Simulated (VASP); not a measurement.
# CaSe (Fm-3m) in VASP: further runs

Runs on CaSe. Level: r2SCAN. Tasks: single point.

Everything below comes from runs of VASP 6.6.1. Logs are shortened: lines on timing, memory, paths and dates and some standing lists are left out, and cuts for length are marked.

## Step 1: The cell of the first run

Symmetry: Fm-3m, No. 225, cubic system. Conventional cell: a = 5.832 Å, b = 5.832 Å, c = 5.832 Å, α = 90.00°, β = 90.00°, γ = 90.00°. Within 3.8 Å of Se (site symmetry m-3m) lie 6 Ca at 2.92 Å. Within 3.8 Å of Ca (site symmetry m-3m) lie 6 Se at 2.92 Å.

## Step 2: Single point, r2SCAN

The input, POSCAR:

```
CaSe
1.0
    0.0000000000      2.9160491567      2.9160491567
    2.9160491567      0.0000000000      2.9160491567
    2.9160491567      2.9160491567      0.0000000000
Se Ca
1 1
Direct
    0.5000000000      0.5000000000      0.5000000000
    0.0000000000      0.0000000000      0.0000000000
```

The input, INCAR.step1:

```
PREC     = Accurate       # precision mode
ENCUT    = 550            # plane-wave cutoff, eV
ISMEAR   = -1             # smearing method
SIGMA    = 0.05           # smearing width, eV
LREAL    = F              # projectors in reciprocal space
LASPH    = T              # aspherical terms in the spheres
NELM     = 120            # most SCF steps
NBANDS   = 15             # bands
GGA      = PE             # functional
ALGO     = Normal         # electronic algorithm
EDIFF    = 1E-5           # SCF threshold, eV
LWAVE    = T              # write WAVECAR
LCHARG   = F              # write CHGCAR
GGA_COMPAT= F
```

The input, INCAR.step2:

```
PREC     = Accurate       # precision mode
ENCUT    = 550            # plane-wave cutoff, eV
EDIFF    = 1E-6           # SCF threshold, eV
ISMEAR   = -1             # smearing method
SIGMA    = 0.05           # smearing width, eV
LREAL    = F              # projectors in reciprocal space
LASPH    = T              # aspherical terms in the spheres
NELM     = 120            # most SCF steps
ALGO     = Normal         # electronic algorithm
ISIF     = 2              # what is computed and relaxed
LWAVE    = F              # write WAVECAR
LCHARG   = T              # write CHGCAR
METAGGA  = R2SCAN         # meta-GGA
LMIXTAU  = T            
LELF     = T              # ELF
LVHAR    = T            
NBANDS   = 15             # bands
ISTART   = 1            
GGA_COMPAT= F
```

The input, KPOINTS:

```
regular mesh
0
Gamma
  8 8 8
```

Potentials or basis: VASP PAW PBE potentials, release 64 (Se, Ca_sv).

Run with:

```bash
$ cat potpaw_PBE.64/Se/POTCAR potpaw_PBE.64/Ca_sv/POTCAR > POTCAR
$ cp INCAR.step1 INCAR
$ mpirun -np 1 vasp_std > vasp.out
$ cp INCAR.step2 INCAR
$ mpirun -np 1 vasp_std > vasp.out
```

OUTCAR:

```text
PREC = Accurate
   ENCUT = 550
   EDIFF = 1E-6
   ISMEAR = -1
   LREAL = F
   LASPH = T
   NELM = 120
   ISIF = 2
   METAGGA = R2SCAN
   ISTART = 1

 ion  position               nearest neighbor table
   1  0.500  0.500  0.500-   2 2.92   2 2.92   2 2.92   2 2.92   2 2.92   2 2.92
   2  0.000  0.000  0.000-   1 2.92   1 2.92   1 2.92   1 2.92   1 2.92   1 2.92

  LATTYP: Found a face centered cubic cell.
 ALAT       =     5.8320983134

  Lattice vectors:

 A1 = (   0.0000000000,   2.9160491567,   2.9160491567)
 A2 = (   2.9160491567,   0.0000000000,   2.9160491567)
 A3 = (   2.9160491567,   2.9160491567,   0.0000000000)

Analysis of symmetry for initial positions (statically):
=====================================================================
 Subroutine PRICEL returns:
 Original cell was already a primitive cell.

 Routine SETGRP: Setting up the symmetry group for a
 face centered cubic supercell.

 Subroutine GETGRP returns: Found 48 space group operations
 (whereof 48 operations were pure point group operations)
 out of a pool of 48 trial point group operations.

The static configuration has the point symmetry O_h .

Analysis of symmetry for dynamics (positions and initial velocities):
=====================================================================
 Subroutine PRICEL returns:
 Original cell was already a primitive cell.

 Routine SETGRP: Setting up the symmetry group for a
 face centered cubic supercell.

 Subroutine GETGRP returns: Found 48 space group operations
 (whereof 48 operations were pure point group operations)
 out of a pool of 48 trial point group operations.

The dynamic configuration has the point symmetry O_h .

 Subroutine INISYM returns: Found 48 space group operations
 (whereof 48 operations are pure point group operations),
 and found     1 'primitive' translations

----------------------------------------------------------------------------------------

                                     Primitive cell

  volume of cell :      49.5923

  direct lattice vectors                    reciprocal lattice vectors
     0.000000000  2.916049157  2.916049157    -0.171464874  0.171464874  0.171464874
     2.916049157  0.000000000  2.916049157     0.171464874 -0.171464874  0.171464874
     2.916049157  2.916049157  0.000000000     0.171464874  0.171464874 -0.171464874

  length of vectors
     4.123916266  4.123916266  4.123916266     0.296985873  0.296985873  0.296985873

  position of ions in fractional coordinates (direct lattice)
     0.500000000  0.500000000  0.500000000
[... 88 lines left out ...]
   PSTRESS=    0.0 pullay stress
   NELECT =      16.0000    total number of electrons
   NUPDOWN=      -1.0000    fix difference up-down
   EMIN   =  10.00;   EMAX   =-10.00  energy-range for DOS
   EFERMI =   0.00;   METHOD = LEGACY
   ISMEAR =    -1;   SIGMA  =   0.05  broadening in eV -4-tet -1-fermi 0-gaus
   EFERMI_NEDOS =   21; number of points for ismear=-14 and -15
   IALGO  =     38    algorithm
   IMIX   =      4    mixing-type and parameters
     AMIX     =   0.40;   BMIX     =  1.00
     AMIX_MAG =   1.60;   BMIX_MAG =  1.00
  volume/ion in A,a.u.               =      24.80       167.33
  Fermi-wavevector in a.u.,A,eV,Ry     =   1.122820  2.121821 17.153189  1.260724
  Thomas-Fermi vector in A             =   2.259482
   LORBIT       =      0    0 simple, 1 ext, 2 COOP (PROOUT), +10 PAW based schemes
   METAGGA = R2SCAN    functional components
   LHFCALC =     F    Hartree Fock is set to
   AEXX    =    0.0000 exact exchange contribution
   IVDW    =     0    specifies the selected vdW correction
   LEPSILON=     F    determine dielectric tensor
   LRPA    =     F    only Hartree local field effects (RPA)
 non-spin polarized calculation
  energy-cutoff  :      550.00
  volume of cell :       49.59
 maximum number of plane-waves:      1475
   NGX = 15   NGY = 15   NGZ = 15

 number of electron      16.0000003 magnetization

 Free energy of the ion-electron system (eV)
  ---------------------------------------------------
  ext. energy  EPLUGINS =         0.00000000
  ---------------------------------------------------
  free energy    TOTEN  =       -25.95038576 eV

  energy without entropy =      -25.95038576  energy(sigma->0) =      -25.95038576

 E-fermi :   3.5693     XC(G=0):  -9.7725

 val. band max:        2.4849350623   @ k =   0.0000   0.0000   0.0000
 cond. band min:       4.8694213832   @ k =   0.5000   0.5000   0.0000
 fundamental gap:      2.3844863209
 Fermi energy:         3.5693096746

 k-point     1 :       0.0000    0.0000    0.0000
  band No.  band energies     occupation
      1     -38.6809      2.00000
      2     -18.8011      2.00000
      3     -18.8011      2.00000
      4     -18.8011      2.00000
      5      -9.8662      2.00000
      6       2.4849      2.00000
      7       2.4849      2.00000
      8       2.4849      2.00000
      9       6.6907      0.00000
     10       6.6907      0.00000
     11       6.6907      0.00000
     12       6.8790      0.00000
     13       7.3304      0.00000
     14       7.3304      0.00000
[... 401 lines left out ...]
      2     -18.9165      2.00000
      3     -18.8400      2.00000
      4     -18.8206      2.00000
      5      -9.0788      2.00000
      6      -0.4820      2.00000
      7       0.7622      2.00000
      8       1.1627      2.00000
      9       7.5786      0.00000
     10       7.8818      0.00000
     11       8.9492      0.00000
     12       9.3122      0.00000
     13       9.6365      0.00000
     14      10.5460      0.00000
     15      12.1562      0.00000

 [... further k-points ...]

------------------------ aborting loop because EDIFF is reached ----------------------------------------

  FORCE on cell =-STRESS in cart. coord.  units (eV):
  Direction    XX          YY          ZZ          XY          YZ          ZX
  --------------------------------------------------------------------------------------
  -------------------------------------------------------------------------------------
  Total        1.0307929      1.0307929      1.0307929      0.0000000      0.0000000     -0.0000000
  in kB       33.3017841     33.3017841     33.3017841      0.0000000      0.0000000     -0.0000000
  external PRESSURE =      33.3017841 kB  Pullay stress =       0.0000000 kB

 VOLUME and BASIS-vectors are now :
 -----------------------------------------------------------------------------
  energy-cutoff  :      550.00
  volume of cell :       49.59
      direct lattice vectors                 reciprocal lattice vectors
     0.000000000  2.916049157  2.916049157    -0.171464874  0.171464874  0.171464874
     2.916049157  0.000000000  2.916049157     0.171464874 -0.171464874  0.171464874
     2.916049157  2.916049157  0.000000000     0.171464874  0.171464874 -0.171464874

 POSITION                                       TOTAL-FORCE (eV/Angst)
 -----------------------------------------------------------------------------------
      2.91605      2.91605      2.91605         0.000000      0.000000     -0.000000
      0.00000      0.00000      0.00000         0.000000     -0.000000      0.000000
 -----------------------------------------------------------------------------------
    total drift:                                0.000000     -0.000000     -0.000000

  FREE ENERGIE OF THE ION-ELECTRON SYSTEM (eV)
  ---------------------------------------------------
  free  energy   TOTEN  =       -25.9503857631 eV

  energy  without entropy=      -25.9503857631  energy(sigma->0) =      -25.95038576
```

OSZICAR.step1:

```text
N       E                     dE             d eps       ncg     rms          rms(c)
DAV:   1     0.111567231489E+03    0.11157E+03   -0.77818E+03   870   0.104E+03
DAV:   2    -0.476305590409E+01   -0.11633E+03   -0.11050E+03  1129   0.251E+02
DAV:   3    -0.938241605832E+01   -0.46194E+01   -0.45853E+01  1149   0.480E+01
DAV:   4    -0.958293534223E+01   -0.20052E+00   -0.20043E+00  1218   0.836E+00
DAV:   5    -0.958431712894E+01   -0.13818E-02   -0.13817E-02  1162   0.727E-01    0.424E+00
DAV:   6    -0.945391495816E+01    0.13040E+00   -0.16313E-01  1052   0.219E+00    0.254E+00
DAV:   7    -0.944412506142E+01    0.97899E-02   -0.94987E-02  1100   0.200E+00    0.786E-01
DAV:   8    -0.944742959649E+01   -0.33045E-02   -0.10401E-02   926   0.793E-01    0.112E-01
DAV:   9    -0.944751818429E+01   -0.88588E-04   -0.54734E-04  1123   0.251E-01    0.424E-02
DAV:  10    -0.944761561396E+01   -0.97430E-04   -0.12766E-04   954   0.719E-02    0.161E-02
DAV:  11    -0.944763155000E+01   -0.15936E-04   -0.36229E-05  1045   0.541E-02    0.764E-03
DAV:  12    -0.944763075954E+01    0.79046E-06   -0.14129E-06   505   0.110E-02
   1 F= -.94476308E+01 E0= -.94476308E+01  d E =-.144797E-09
```

Run time: 2.3 min. Hardware: 1 thread of Intel Xeon 8259CL, shared host; peak memory 0.2 GiB.

Results:

```yaml
Free_energy: -25.9504 eV
Pressure: 3.3 GPa
Band_gap_on_the_k_mesh: 2.38 eV (least direct gap 3.37 eV)
```

Caveat: the cell stands under pressure; the PAW data sets were made with another functional, which shifts forces and pressure a little. A k mesh can miss the band edges.

## Step 3: Single point, r2SCAN

This run uses another cell than the first one, of 26.86 Å³/atom.

The input, POSCAR:

```
CaSe
1.0
    0.0000000000      2.9948991977      2.9948991977
    2.9948991977      0.0000000000      2.9948991977
    2.9948991977      2.9948991977      0.0000000000
Se Ca
1 1
Direct
    0.5000000000      0.5000000000      0.5000000000
    0.0000000000      0.0000000000      0.0000000000
```

The input, INCAR.step1:

```
SYSTEM = CaSe
ALGO     = Normal         ! electronic algorithm
EDIFF    = 1E-5           ! SCF threshold, eV
ENCUT    = 550            ! plane-wave cutoff, eV
GGA      = PE             ! functional
GGA_COMPAT= .FALSE.      
ISMEAR   = -1             ! smearing method
LASPH    = .TRUE.         ! aspherical terms in the spheres
LCHARG   = .FALSE.        ! write CHGCAR
LREAL    = .FALSE.        ! projectors in reciprocal space
LWAVE    = .TRUE.         ! write WAVECAR
NBANDS   = 15             ! bands
NELM     = 120            ! most SCF steps
PREC     = Accurate       ! precision mode
SIGMA    = 0.05           ! smearing width, eV
```

The input, INCAR.step2:

```
SYSTEM = CaSe
ALGO     = Normal         ! electronic algorithm
EDIFF    = 1E-6           ! SCF threshold, eV
ENCUT    = 550            ! plane-wave cutoff, eV
GGA_COMPAT= .FALSE.      
ISIF     = 2              ! what is computed and relaxed
ISMEAR   = -1             ! smearing method
ISTART   = 1            
LASPH    = .TRUE.         ! aspherical terms in the spheres
LCHARG   = .FALSE.        ! write CHGCAR
LMIXTAU  = .TRUE.       
LREAL    = .FALSE.        ! projectors in reciprocal space
LWAVE    = .FALSE.        ! write WAVECAR
METAGGA  = R2SCAN         ! meta-GGA
NBANDS   = 15             ! bands
NELM     = 120            ! most SCF steps
PREC     = Accurate       ! precision mode
SIGMA    = 0.05           ! smearing width, eV
```

The input, KPOINTS:

```
k-points
0
G
  8 8 8
  0 0 0
```

Potentials or basis: VASP PAW PBE potentials, release 64 (Se, Ca_sv).

Run with:

```bash
$ cat potpaw_PBE.64/Se/POTCAR potpaw_PBE.64/Ca_sv/POTCAR > POTCAR
$ cp INCAR.step1 INCAR
$ mpirun -np 1 vasp_std > vasp.out
$ cp INCAR.step2 INCAR
$ mpirun -np 1 vasp_std > vasp.out
```

Wall time 2 min (1 thread of Intel Xeon 8259CL, shared host); peak memory 0.19 GiB.

The run converged. Its results:

```yaml
Free_energy: -25.9756 eV
Pressure: -1.1 GPa
Band_gap_on_the_k_mesh: 2.58 eV (least direct gap 3.49 eV)
```

Levels at points of the mesh, in eV from the valence-band top:
```
           k point  band 5  band 6  band 7  band 8  band 9  band 10  band 11  band 12
(0.00, 0.00, 0.00)  -12.06    0.00    0.00    0.00    3.92     4.24     4.24     4.24
(0.50, 0.00, 0.00)  -11.41   -3.14   -1.11   -1.11    5.05     5.99     6.02     6.02
(0.50, 0.50, 0.00)  -11.50   -2.45   -0.91   -0.91    2.58     5.55     5.64     6.52
```

Caveat: the PAW data sets were made with another functional, which shifts forces and pressure a little.
